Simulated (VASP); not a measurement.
# Rh (Im-3m) in VASP: single point with PBE+D3(BJ)

Aim: the single point of Rh with PBE+D3(BJ).

All numbers are computed with VASP 6.6.1; they aren't measurements. Logs are shortened: lines on timing, memory, paths and dates and some standing lists are left out, and cuts for length are marked.

### 1 The cell of the first run

Symmetry: Im-3m, No. 229, cubic system. Conventional cell: a = 3.039 Å, b = 3.039 Å, c = 3.039 Å, α = 90.00°, β = 90.00°, γ = 90.00°. Within 3.5 Å of Rh (site symmetry m-3m) lie 14 Rh at 2.63 to 3.04 Å.

This isn't the form of Rh at room conditions, which is fcc.

### 2 Single point, PBE+D3(BJ)

Input file INCAR:

```
PREC = Accurate ; ENCUT = 500
EDIFF = 1E-6 ; ISMEAR = 0
SIGMA = 0.1 ; LREAL = F
LASPH = T ; NELM = 120
ALGO = Normal ; ISIF = 2
LWAVE = F ; LCHARG = F
GGA = PE ; IVDW = 12
NBANDS = 14 ; GGA_COMPAT = F
```

Input file KPOINTS:

```
Automatic mesh
0
Gamma
  20 20 20
```

Input file POSCAR:

```
Rh
1.0
   -1.5196805783      1.5196805783      1.5196805783
    1.5196805783     -1.5196805783      1.5196805783
    1.5196805783      1.5196805783     -1.5196805783
Rh
1
Direct
    0.0000000000      0.0000000000      0.0000000000
```

Potentials or basis: VASP PAW PBE potentials, release 64 (Rh_pv).

Command:

```console
> cat potpaw_PBE.64/Rh_pv/POTCAR > POTCAR
> mpirun -np 1 vasp_std > vasp.out
```

OUTCAR:

```text
PREC = Accurate
   ENCUT = 500
   EDIFF = 1E-6
   ISMEAR = 0
   LREAL = F
   LASPH = T
   NELM = 120
   ISIF = 2
   GGA = PE
   IVDW = 12
 IVDW          = 12

 ion  position               nearest neighbor table
   1  0.000  0.000  0.000-

  LATTYP: Found a body centered cubic cell.
 ALAT       =     3.0393611566

  Lattice vectors:

 A1 = (  -1.5196805783,   1.5196805783,   1.5196805783)
 A2 = (   1.5196805783,  -1.5196805783,   1.5196805783)
 A3 = (   1.5196805783,   1.5196805783,  -1.5196805783)

Analysis of symmetry for initial positions (statically):
=====================================================================
 Subroutine PRICEL returns:
 Original cell was already a primitive cell.

 Routine SETGRP: Setting up the symmetry group for a
 body centered cubic supercell.

 Subroutine GETGRP returns: Found 48 space group operations
 (whereof 48 operations were pure point group operations)
 out of a pool of 48 trial point group operations.

The static configuration has the point symmetry O_h .

Analysis of symmetry for dynamics (positions and initial velocities):
=====================================================================
 Subroutine PRICEL returns:
 Original cell was already a primitive cell.

 Routine SETGRP: Setting up the symmetry group for a
 body centered cubic supercell.

 Subroutine GETGRP returns: Found 48 space group operations
 (whereof 48 operations were pure point group operations)
 out of a pool of 48 trial point group operations.

The dynamic configuration has the point symmetry O_h .

 Subroutine INISYM returns: Found 48 space group operations
 (whereof 48 operations are pure point group operations),
 and found     1 'primitive' translations

----------------------------------------------------------------------------------------

                                     Primitive cell

  volume of cell :      14.0384

  direct lattice vectors                    reciprocal lattice vectors
    -1.519680578  1.519680578  1.519680578     0.000000000  0.329016510  0.329016510
     1.519680578 -1.519680578  1.519680578     0.329016510  0.000000000  0.329016510
     1.519680578  1.519680578 -1.519680578     0.329016510  0.329016510  0.000000000

  length of vectors
     2.632163973  2.632163973  2.632163973     0.465299611  0.465299611  0.465299611

  position of ions in fractional coordinates (direct lattice)
     0.000000000  0.000000000  0.000000000

  ion indices of the primitive-cell ions
   primitive index   ion index
                 1           1

----------------------------------------------------------------------------------------

 KPOINTS: Automatic mesh

Automatic generation of k-mesh.
 Grid dimensions read from file:
 generate k-points for:   20   20   20

 Generating k-lattice:

  Cartesian coordinates                     Fractional coordinates (reciprocal lattice)
     0.000000000  0.016450825  0.016450825     0.050000000  0.000000000  0.000000000
     0.016450825  0.000000000  0.016450825     0.000000000  0.050000000  0.000000000
     0.016450825  0.016450825  0.000000000     0.000000000  0.000000000  0.050000000

  Length of vectors
     0.023264981  0.023264981  0.023264981

  Shift w.r.t. Gamma in fractional coordinates (k-lattice)
     0.000000000  0.000000000  0.000000000

 Subroutine IBZKPT returns following result:
 ===========================================

 Found    256 irreducible k-points:

 Following reciprocal coordinates:
            Coordinates               Weight
  0.000000  0.000000  0.000000      1.000000
  0.050000  0.000000  0.000000     12.000000
  0.100000  0.000000  0.000000     12.000000
  0.150000  0.000000  0.000000     12.000000
  0.200000  0.000000  0.000000     12.000000
  0.250000  0.000000  0.000000     12.000000
[... 16 lines left out ...]
  0.200000  0.100000  0.000000     48.000000
  0.250000  0.100000  0.000000     48.000000
 [... further k-points ...]
   k-points           NKPTS =    256   k-points in BZ     NKDIM =    256   number of bands    NBANDS=     14
   number of dos      NEDOS =    301   number of ions     NIONS =      1
   total plane-waves  NPLWV =   8000
   dimension x,y,z NGX =    20 NGY =   20 NGZ =   20
   dimension x,y,z NGXF=    40 NGYF=   40 NGZF=   40
   ions per type =               1
   NGX,Y,Z   is equivalent  to a cutoff of  12.63, 12.63, 12.63 a.u.
   NGXF,Y,Z  is equivalent  to a cutoff of  25.26, 25.26, 25.26 a.u.
 SYSTEM =  unknown system
   PREC   = accura    normal or accurate (medium, high low for compatibility)
   ISTART =      0    job   : 0-new  1-cont  2-samecut
   ICHARG =      2    charge: 1-file 2-atom 10-const
   ISPIN  =      1    spin polarized calculation?
   LNONCOLLINEAR =      F non collinear calculations
   LSORBIT =      F    spin-orbit coupling
   LASPH  =      T    aspherical Exc in radial PAW
   ENCUT  =  500.0 eV  36.75 Ry    6.06 a.u.   4.80  4.80  4.80*2*pi/ulx,y,z
   NELM   =    120;   NELMIN=  2; NELMDL= -5     # of ELM steps
   EDIFF  = 0.1E-05   stopping-criterion for ELM
   LREAL  =      F    real-space projection
   EDIFFG = 0.1E-04   stopping-criterion for IOM
   NSW    =      0    number of steps for IOM
   IBRION =     -1    ionic relax: 0-MD 1-quasi-New 2-CG
   NFREE  =      0    steps in history (QN), initial steepest desc. (CG)
   ISIF   =      2    stress and relaxation
   ISYM   =      2    0-nonsym 1-usesym 2-fastsym
   POTIM  = 0.5000    time-step for ionic-motion
   TEBEG  =    0.0;   TEEND  =   0.0 temperature during run
   PSTRESS=    0.0 pullay stress
   NELECT =      15.0000    total number of electrons
   NUPDOWN=      -1.0000    fix difference up-down
   EMIN   =  10.00;   EMAX   =-10.00  energy-range for DOS
   EFERMI =   0.00;   METHOD = LEGACY
   ISMEAR =     0;   SIGMA  =   0.10  broadening in eV -4-tet -1-fermi 0-gaus
   EFERMI_NEDOS =   21; number of points for ismear=-14 and -15
   IALGO  =     38    algorithm
   IMIX   =      4    mixing-type and parameters
     AMIX     =   0.40;   BMIX     =  1.00
     AMIX_MAG =   1.60;   BMIX_MAG =  1.00
  volume/ion in A,a.u.               =      14.04        94.74
  Fermi-wavevector in a.u.,A,eV,Ry     =   1.673656  3.162752 38.111624  2.801125
  Thomas-Fermi vector in A             =   2.758589
   LORBIT       =      0    0 simple, 1 ext, 2 COOP (PROOUT), +10 PAW based schemes
   GGA     = PE    functional components
   LHFCALC =     F    Hartree Fock is set to
   AEXX    =    0.0000 exact exchange contribution
   IVDW    =    12    specifies the selected vdW correction
   LEPSILON=     F    determine dielectric tensor
   LRPA    =     F    only Hartree local field effects (RPA)
 non-spin polarized calculation
 Gauss-broadening in eV      SIGMA  =   0.10
  energy-cutoff  :      500.00
  volume of cell :       14.04
 maximum number of plane-waves:       370
   NGX =  9   NGY =  9   NGZ =  9

 number of electron      14.9999995 magnetization

 Free energy of the ion-electron system (eV)
  ---------------------------------------------------
  ext. energy  EPLUGINS =         0.00000000
  ---------------------------------------------------
  free energy    TOTEN  =        -6.90300168 eV

  energy without entropy =       -6.89006855  energy(sigma->0) =       -6.89653512

 E-fermi :  11.3476     XC(G=0): -13.8779

 val. band max:       11.3395894977   @ k =   0.3500   0.2500   0.0500
 cond. band min:      11.3538215021   @ k =   0.3000   0.2500   0.0500
 fundamental gap:      0.0142320045
 Fermi energy:        11.3475816905

 k-point     1 :       0.0000    0.0000    0.0000
  band No.  band energies     occupation
      1     -34.6559      2.00000
      2     -34.6559      2.00000
      3     -34.6559      2.00000
      4       3.7285      2.00000
      5       8.4792      2.00000
      6       8.4792      2.00000
      7       8.4792      2.00000
      8      10.9106      2.00000
      9      10.9106      2.00000
     10      29.8395      0.00000
     11      29.8395      0.00000
     12      29.8395      0.00000
     13      32.4289      0.00000
     14      39.8256      0.00000

 k-point     2 :       0.0500    0.0000    0.0000
  band No.  band energies     occupation
      1     -34.6736      2.00000
      2     -34.6618      2.00000
      3     -34.6559      2.00000
      4       3.8336      2.00000
      5       8.4366      2.00000
      6       8.4788      2.00000
      7       8.5626      2.00000
      8      10.8561      2.00000
      9      10.9134      2.00000
     10      29.8834      0.00000
     11      29.8892      0.00000
     12      29.9895      0.00000
     13      32.4288      0.00000
     14      38.8656      0.00000

 k-point     3 :       0.1000    0.0000    0.0000
  band No.  band energies     occupation
      1     -34.7247      2.00000
      2     -34.6787      2.00000
      3     -34.6559      2.00000
      4       4.1385      2.00000
      5       8.3150      2.00000
      6       8.4733      2.00000
      7       8.8095      2.00000
      8      10.7206      2.00000
      9      10.9231      2.00000
     10      29.9484      0.00000
     11      29.9605      0.00000
     12      30.4296      0.00000
     13      32.4291      0.00000
     14      37.4763      0.00000
[... 324 lines left out ...]
 k-point    23 :       0.2000    0.1000    0.0000
  band No.  band energies     occupation
      1     -35.0318      2.00000
      2     -34.7745      2.00000
      3     -34.6794      2.00000
      4       5.8864      2.00000
      5       7.7229      2.00000
      6       8.2887      2.00000
      7      10.3535      2.00000
      8      10.8349      2.00000
      9      11.1980      1.96561
     10      27.7179      0.00000
     11      28.6245      0.00000
     12      32.4092      0.00000
     13      32.4659      0.00000
     14      33.6193      0.00000

 k-point    24 :       0.2500    0.1000    0.0000
  band No.  band energies     occupation
      1     -35.1255      2.00000
      2     -34.8159      2.00000
      3     -34.6805      2.00000
      4       6.1019      2.00000
      5       7.5011      2.00000
      6       8.7081      2.00000
      7      10.4471      2.00000
      8      11.1951      1.96895
      9      11.7505      0.00000
     10      26.0125      0.00000
     11      27.8175      0.00000
     12      31.9128      0.00000
     13      32.4375      0.00000
     14      33.8083      0.00000

 [... further k-points ...]

------------------------ aborting loop because EDIFF is reached ----------------------------------------

 Edisp (eV)   -0.63271

 E8    (eV) :    -0.2836

  FORCE on cell =-STRESS in cart. coord.  units (eV):
  Direction    XX          YY          ZZ          XY          YZ          ZX
  --------------------------------------------------------------------------------------
  -------------------------------------------------------------------------------------
  Total       0.00802     0.00802     0.00802     0.00000     0.00000    -0.00000
  in kB       0.91541     0.91541     0.91541     0.00000     0.00000    -0.00000
  external pressure =        0.92 kB  Pullay stress =        0.00 kB

 VOLUME and BASIS-vectors are now :
 -----------------------------------------------------------------------------
  energy-cutoff  :      500.00
  volume of cell :       14.04
      direct lattice vectors                 reciprocal lattice vectors
    -1.519680578  1.519680578  1.519680578     0.000000000  0.329016510  0.329016510
     1.519680578 -1.519680578  1.519680578     0.329016510  0.000000000  0.329016510
     1.519680578  1.519680578 -1.519680578     0.329016510  0.329016510  0.000000000

 POSITION                                       TOTAL-FORCE (eV/Angst)
 -----------------------------------------------------------------------------------
      0.00000      0.00000      0.00000        -0.000000     -0.000000      0.000000
 -----------------------------------------------------------------------------------
    total drift:                                0.000000      0.000000      0.000000

  FREE ENERGIE OF THE ION-ELECTRON SYSTEM (eV)
  ---------------------------------------------------
  free  energy   TOTEN  =        -7.5357124735 eV

  energy  without entropy=       -7.5227793416  energy(sigma->0) =       -7.52924591
```

Run time: 37 s. Hardware: 1 thread of Intel Xeon 8481C, shared host; peak memory 0.17 GiB.

What came out:

- Free energy: -7.5357 eV
- Pressure: 0.1 GPa
- Band gap on the k mesh: zero (an odd number of electrons rules out a gap without spin polarisation)
- Dispersion energy per atom: -0.633 eV

Levels at points of the mesh, in eV from the Fermi level:
```
           k point  band 5  band 6  band 7  band 8  band 9  band 10
(0.00, 0.00, 0.00)   -2.87   -2.87   -2.87   -0.44   -0.44    18.49
(0.50, 0.00, 0.00)   -4.37   -0.50   -0.09    1.35    1.61     9.34
(0.50, 0.50, 0.50)   -5.78    1.10    1.10    1.10    9.49     9.49
```
